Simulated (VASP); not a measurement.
# As (R-3m) in VASP: a series of runs, part 2 of 2

VASP 6.6.1.

## (5) Relaxation of cell and atoms, PBEsol

Input file INCAR:

```
PREC = Accurate
ENCUT = 600
EDIFF = 1E-6
ISMEAR = 0
SIGMA = 0.1
LREAL = F
LASPH = T
NELM = 60
ALGO = Fast
ISIF = 3
LWAVE = F
LCHARG = F
GGA = PS
IBRION = 2
NSW = 70
EDIFFG = -0.005
```

Input file KPOINTS:

```
Automatic mesh
0
Gamma
  15 15 15
```

Input file POSCAR:

```
As
1.0
    1.8913993374      1.0919999166      3.3687099905
   -1.8913993374      1.0919999166      3.3687099905
    0.0000000000     -2.1839998332      3.3687099905
As
2
Direct
    0.2303448516      0.2303448516      0.2303448516
    0.7696551484      0.7696551484      0.7696551484
```

Potentials or basis: VASP PAW PBE potentials, release 64 (As).

On the command line:

```bash
$ cat potpaw_PBE.64/As/POTCAR > POTCAR
$ mpirun -np 1 vasp_std > vasp.out
```

OUTCAR:

```text
PREC = Accurate
   ENCUT = 600
   EDIFF = 1E-6
   ISMEAR = 0
   LREAL = F
   LASPH = T
   NELM = 60
   ISIF = 3
   GGA = PS
   IBRION = 2
   NSW = 70
   EDIFFG = -0.005

 ion  position               nearest neighbor table
   1  0.230  0.230  0.230-   2 2.54   2 2.54   2 2.54
   2  0.770  0.770  0.770-   1 2.54   1 2.54   1 2.54

  LATTYP: Found a trigonal (rhomboedric) cell.
 ALAT       =     4.0147306599
 COS(alpha) =     0.5561015470

  Lattice vectors:

 A1 = (   1.8913993374,   1.0919999166,   3.3687099905)
 A2 = (  -1.8913993374,   1.0919999166,   3.3687099905)
 A3 = (   0.0000000000,  -2.1839998332,   3.3687099905)

Analysis of symmetry for initial positions (statically):
=====================================================================
 Subroutine PRICEL returns:
 Original cell was already a primitive cell.

 Routine SETGRP: Setting up the symmetry group for a
 trigonal (rhombohedral) supercell.

 Subroutine GETGRP returns: Found 12 space group operations
 (whereof 12 operations were pure point group operations)
 out of a pool of 12 trial point group operations.

The static configuration has the point symmetry D_3d.

Analysis of symmetry for dynamics (positions and initial velocities):
=====================================================================
 Subroutine PRICEL returns:
 Original cell was already a primitive cell.

 Routine SETGRP: Setting up the symmetry group for a
 trigonal (rhombohedral) supercell.

 Subroutine GETGRP returns: Found 12 space group operations
 (whereof 12 operations were pure point group operations)
 out of a pool of 12 trial point group operations.

The dynamic configuration has the point symmetry D_3d.

 Subroutine INISYM returns: Found 12 space group operations
 (whereof 12 operations are pure point group operations),
 and found     1 'primitive' translations

----------------------------------------------------------------------------------------

                                     Primitive cell

  volume of cell :      41.7466

  direct lattice vectors                    reciprocal lattice vectors
     1.891399337  1.091999917  3.368709991     0.264354539  0.152625164  0.098949846
    -1.891399337  1.091999917  3.368709991    -0.264354539  0.152625164  0.098949846
     0.000000000 -2.183999833  3.368709991     0.000000000 -0.305250329  0.098949846

  length of vectors
     4.014730660  4.014730660  4.014730660     0.320887574  0.320887574  0.320887574

  position of ions in fractional coordinates (direct lattice)
     0.230344852  0.230344852  0.230344852
     0.769655148  0.769655148  0.769655148

  ion indices of the primitive-cell ions
   primitive index   ion index
                 1           1
                 2           2

----------------------------------------------------------------------------------------

 KPOINTS: Automatic mesh

Automatic generation of k-mesh.
 Grid dimensions read from file:
 generate k-points for:   15   15   15

[... 49 lines left out ...]
   dimension x,y,z NGXF=    64 NGYF=   64 NGZF=   64
   ions per type =               2
   NGX,Y,Z   is equivalent  to a cutoff of  13.25, 13.25, 13.25 a.u.
   NGXF,Y,Z  is equivalent  to a cutoff of  26.50, 26.50, 26.50 a.u.
 SYSTEM =  unknown system
   PREC   = accura    normal or accurate (medium, high low for compatibility)
   ISTART =      0    job   : 0-new  1-cont  2-samecut
   ICHARG =      2    charge: 1-file 2-atom 10-const
   ISPIN  =      1    spin polarized calculation?
   LNONCOLLINEAR =      F non collinear calculations
   LSORBIT =      F    spin-orbit coupling
   LASPH  =      T    aspherical Exc in radial PAW
   ENCUT  =  600.0 eV  44.10 Ry    6.64 a.u.   8.02  8.02  8.02*2*pi/ulx,y,z
   NELM   =     60;   NELMIN=  2; NELMDL= -5     # of ELM steps
   EDIFF  = 0.1E-05   stopping-criterion for ELM
   LREAL  =      F    real-space projection
   EDIFFG = -.5E-02   stopping-criterion for IOM
   NSW    =     70    number of steps for IOM
   IBRION =      2    ionic relax: 0-MD 1-quasi-New 2-CG
   NFREE  =      1    steps in history (QN), initial steepest desc. (CG)
   ISIF   =      3    stress and relaxation
   ISYM   =      2    0-nonsym 1-usesym 2-fastsym
   POTIM  = 0.5000    time-step for ionic-motion
   TEBEG  =    0.0;   TEEND  =   0.0 temperature during run
   PSTRESS=    0.0 pullay stress
   NELECT =      10.0000    total number of electrons
   NUPDOWN=      -1.0000    fix difference up-down
   EMIN   =  10.00;   EMAX   =-10.00  energy-range for DOS
   EFERMI =   0.00;   METHOD = LEGACY
   ISMEAR =     0;   SIGMA  =   0.10  broadening in eV -4-tet -1-fermi 0-gaus
   EFERMI_NEDOS =   21; number of points for ismear=-14 and -15
   IALGO  =     68    algorithm
   IMIX   =      4    mixing-type and parameters
     AMIX     =   0.40;   BMIX     =  1.00
     AMIX_MAG =   1.60;   BMIX_MAG =  1.00
  volume/ion in A,a.u.               =      20.87       140.86
  Fermi-wavevector in a.u.,A,eV,Ry     =   1.016720  1.921322 14.064602  1.033719
  Thomas-Fermi vector in A             =   2.150080
   LORBIT       =      0    0 simple, 1 ext, 2 COOP (PROOUT), +10 PAW based schemes
   GGA     = PS    functional components
   LHFCALC =     F    Hartree Fock is set to
   AEXX    =    0.0000 exact exchange contribution
   IVDW    =     0    specifies the selected vdW correction
   LEPSILON=     F    determine dielectric tensor
   LRPA    =     F    only Hartree local field effects (RPA)
 conjugate gradient relaxation of ions
 non-spin polarized calculation
 RMM-DIIS sequential band-by-band and
 Gauss-broadening in eV      SIGMA  =   0.10
  energy-cutoff  :      600.00
  volume of cell :       41.75
 maximum number of plane-waves:      1414
   NGX = 15   NGY = 15   NGZ = 15

--------------------------------------- Ionic step        1  -------------------------------------------

 number of electron      10.0000000 magnetization

 number of electron       9.9999999 magnetization

 Free energy of the ion-electron system (eV)
  ---------------------------------------------------
  ext. energy  EPLUGINS =         0.00000000
  ---------------------------------------------------
  free energy    TOTEN  =       -10.21507306 eV

  energy without entropy =      -10.21447386  energy(sigma->0) =      -10.21477346

------------------------ aborting loop because EDIFF is reached ----------------------------------------

  FORCE on cell =-STRESS in cart. coord.  units (eV):
  Direction    XX          YY          ZZ          XY          YZ          ZX
  --------------------------------------------------------------------------------------
  -------------------------------------------------------------------------------------
  Total        0.0795009      0.0795009      0.0323135      0.0000000      0.0000000      0.0000000
  in kB        3.0511393      3.0511393      1.2401472      0.0000000      0.0000000      0.0000000
  external PRESSURE =       2.4474753 kB  Pullay stress =       0.0000000 kB
[... 275 lines left out ...]
--------------------------------------- Ionic step        9  -------------------------------------------

 number of electron      10.0000000 magnetization

 Free energy of the ion-electron system (eV)
  ---------------------------------------------------
  ext. energy  EPLUGINS =         0.00000000
  ---------------------------------------------------
  free energy    TOTEN  =       -10.21520351 eV

  energy without entropy =      -10.21460781  energy(sigma->0) =      -10.21490566

 E-fermi :   5.6027     XC(G=0): -10.2630

 val. band max:        5.5921896992   @ k =   0.4000   0.2667   0.2667
 cond. band min:       5.6154139022   @ k =   0.3333   0.2000   0.2000
 fundamental gap:      0.0232242030
 Fermi energy:         5.6027119097

 k-point     1 :       0.0000    0.0000    0.0000
  band No.  band energies     occupation
      1      -9.5176      2.00000
      2       0.0409      2.00000
      3       3.2406      2.00000
      4       3.5414      2.00000
      5       3.5414      2.00000
      6       7.7230      0.00000
      7       8.7362      0.00000
      8       8.7362      0.00000
      9      12.0365      0.00000
[... 265 lines left out ...]
 k-point    24 :       0.2000    0.1333    0.0000
  band No.  band energies     occupation
      1      -9.0092      2.00000
      2      -1.5004      2.00000
      3       2.3941      2.00000
      4       2.8252      2.00000
      5       4.8493      2.00000
      6       6.6183      0.00000
      7       8.2163      0.00000
      8       9.1947      0.00000
      9      10.8827      0.00000

 [... further k-points ...]

------------------------ aborting loop because EDIFF is reached ----------------------------------------

  FORCE on cell =-STRESS in cart. coord.  units (eV):
  Direction    XX          YY          ZZ          XY          YZ          ZX
  --------------------------------------------------------------------------------------
  -------------------------------------------------------------------------------------
  Total       -0.0000067     -0.0000067      0.0018561      0.0000000      0.0000000      0.0000000
  in kB       -0.0002565     -0.0002565      0.0711332      0.0000000      0.0000000      0.0000000
  external PRESSURE =       0.0235400 kB  Pullay stress =       0.0000000 kB
[... 17 lines left out ...]
  FREE ENERGIE OF THE ION-ELECTRON SYSTEM (eV)
  ---------------------------------------------------
  free  energy   TOTEN  =       -10.2152035121 eV

  energy  without entropy=      -10.2146078066  energy(sigma->0) =      -10.21490566

 reached required accuracy - stopping structural energy minimisation
```

CONTCAR:

```text
As
   1.00000000000000
     1.8941092116295917    1.0935644632159551    3.3638342673461499
    -1.8941092116295917    1.0935644632159551    3.3638342673461499
     0.0000000000000000   -2.1871289264319103    3.3638342673461499
  As
     2
Direct
     0.2305080324972416    0.2305080324972416    0.2305080324972416
     0.7694919675027584    0.7694919675027584    0.7694919675027584

  0.00000000E+00  0.00000000E+00  0.00000000E+00
  0.00000000E+00  0.00000000E+00  0.00000000E+00
```

Run time: 6.1 min. Hardware: 1 thread of Oxide Virtual Turin-like, shared host; peak memory 0.28 GiB.

Results:

```yaml
Free_energy: -10.2152 eV
Relaxed_volume: 20.90 Å³/atom
Relaxed_cell: a = 4.012 Å, b = 4.012 Å, c = 4.012 Å, α = 56.34°, β = 56.34°, γ = 56.34°
Space_group_after_relaxing_to_0.1_Å: R-3m (No. 166)
Energy_gained_by_relaxing: 0.1 meV/atom
Ionic_steps: 9
Pressure_after_relaxing: 0.0 GPa
Band_gap_on_the_k_mesh: zero (bands 5 and 6 overlap by 0.13 eV)
```

The path:
| step | energy change (eV) | largest force (eV/Å) | pressure (GPa) | volume (Å³) |
| --- | --- | --- | --- | --- |
| 1 | 0.0000 | 0.0267 | 0.24 | 41.75 |
| 2 | 0.0000 | 0.0168 | -0.22 | 41.94 |
| 3 | -0.0001 | 0.0024 | -0.02 | 41.85 |
| 4 | -0.0001 | 0.0017 | -0.01 | 41.86 |
| 5 | -0.0001 | 0.0076 | -0.11 | 41.90 |
| 6 | -0.0001 | 0.0014 | -0.03 | 41.86 |
| 7 | -0.0001 | 0.0026 | -0.02 | 41.85 |
| 8 | -0.0001 | 0.0055 | -0.01 | 41.83 |
| 9 | -0.0001 | 0.0017 | 0.00 | 41.81 |

Final structure:
```
As
1.0
     1.89411    1.09356    3.36383
    -1.89411    1.09356    3.36383
     0.00000   -2.18713    3.36383
As
2
Direct
  0.23051 0.23051 0.23051
  0.76949 0.76949 0.76949
```

Levels at points of the mesh, in eV from the Fermi level:
```csv
k point,band 1,band 2,band 3,band 4,band 5,band 6,band 7,band 8,band 9
"(0.00, 0.00, 0.00)",-15.12,-5.56,-2.36,-2.06,-2.06,2.12,3.13,3.13,6.43
```

Caveat: the PAW data sets were made with another functional, which shifts forces and pressure a little.

The gap in the log of VASP goes by the Fermi energy; the results here count the filled bands.